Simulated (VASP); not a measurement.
Input of a VASP 6.6.1 run:

The input INCAR:

```
ALGO = Normal
EDIFF = 1E-7
EDIFFG = -0.08
ENCUT = 600
GGA = PE
GGA_COMPAT = F
IBRION = 2
ISIF = 3
ISMEAR = 0
LASPH = T
LCHARG = F
LREAL = F
LWAVE = F
NELM = 120
NELMIN = 4
NSW = 36
PREC = Accurate
SIGMA = 0.15
```

File KPOINTS:

```
k-points
0
Gamma
  3 3 2
```

Contents of POSCAR:

```
MgCd2O3
1.0
    3.9090596200      0.0000000000      0.0000000000
    0.0000000000      3.9090596200      0.0000000000
    0.0000000000      0.0000000000      7.4138432100
Mg Cd O
1 2 3
Direct
    0.0000000000      0.0000000000      0.5000000000
    0.5000000000      0.5000000000      0.0000000000
    0.5000000000      0.5000000000      0.5000000000
    0.0000000000      0.0000000000      0.2671059800
    0.0000000000      0.0000000000      0.7328940200
    0.0000000000      0.0000000000      0.0000000000
```

Potentials or basis: VASP PAW PBE potentials, release 64 (Mg, Cd, O).

The run is started by

```sh
$ cat potpaw_PBE.64/Mg/POTCAR potpaw_PBE.64/Cd/POTCAR potpaw_PBE.64/O/POTCAR > POTCAR
$ mpirun -np 1 vasp_std > vasp.out
```

Question: What does it give for the space group after relaxing (to 0.1 Å)?

Answer: P4/mmm (No. 123).

Question: What does it give for the band gap on the k mesh?

Answer: Zero (bands 22 and 23 overlap by 0.50 eV).

Question: Estimate the relaxed volume.

Answer: 16.80 Å³/atom.

Question: What does it give for the relaxed cell?

Answer: a = 3.689 Å, b = 3.689 Å, c = 7.410 Å, α = 90.00°, β = 90.00°, γ = 90.00°.

Forces on the atoms (eV/Å):
```
Mg   0.000  0.000  0.000
Cd   0.000  0.000  0.000
Cd   0.000  0.000  0.000
O    0.000  0.000 -0.037
O    0.000  0.000  0.037
O    0.000  0.000  0.000
```

Caveat: the k points lie up to 0.57 Å⁻¹ apart in the final cell, too coarse for converged energies and pressures of a metal; semilocal functionals underestimate gaps, and a narrow one can read as zero; the relaxation stopped at a loose force limit of 0.08 eV/Å, so its end isn't a converged minimum.

Cost: the PBE cell relaxation behind this (6 atoms in its input) took 2.3 min of wall time on one MPI rank of Intel Xeon 8481C. The host was shared with other jobs, which can slow a run.
